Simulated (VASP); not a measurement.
A run of VASP 6.6.1 is set up as follows.

INCAR

```
SYSTEM = SnTe
PREC = Accurate
ENCUT = 500
EDIFF = 1E-6
ISMEAR = 0
SIGMA = 0.05
LREAL = .False.
LASPH = .True.
NELM = 120
ALGO = Normal
ISIF = 2
LWAVE = .False.
LCHARG = .False.
GGA = PS
NBANDS = 17
GGA_COMPAT = .False.
```

KPOINTS

```
regular mesh
0
Gamma
  8 8 8
  0 0 0
```

File POSCAR:

```
SnTe
1.0
    0.0000000000      3.1600970396      3.1600970396
    3.1600970396      0.0000000000      3.1600970396
    3.1600970396      3.1600970396      0.0000000000
Sn Te
1 1
Direct
    0.5000000000      0.5000000000      0.5000000000
    0.0000000000      0.0000000000      0.0000000000
```

Potentials or basis: VASP PAW PBE potentials, release 64 (Sn_d, Te).

The run is started by

```sh
$ cat potpaw_PBE.64/Sn_d/POTCAR potpaw_PBE.64/Te/POTCAR > POTCAR
$ mpirun -np 1 vasp_std > vasp.out
```

Task: Predict the band gap on the k mesh.

Result: 0.12 eV.

Task: Predict the pressure.

Result: -0.7 GPa.

Caveat: semilocal functionals underestimate gaps, and a narrow one can read as zero; the PAW data sets were made with another functional, which shifts forces and pressure a little; spin-orbit coupling is left out, which moves the levels of the heavy elements. A k mesh can miss the band edges.

The PBEsol single point behind this (2 atoms in its input) took 33 s on one MPI rank of Intel Xeon 8259CL. The host was shared with other jobs, which can slow a run.
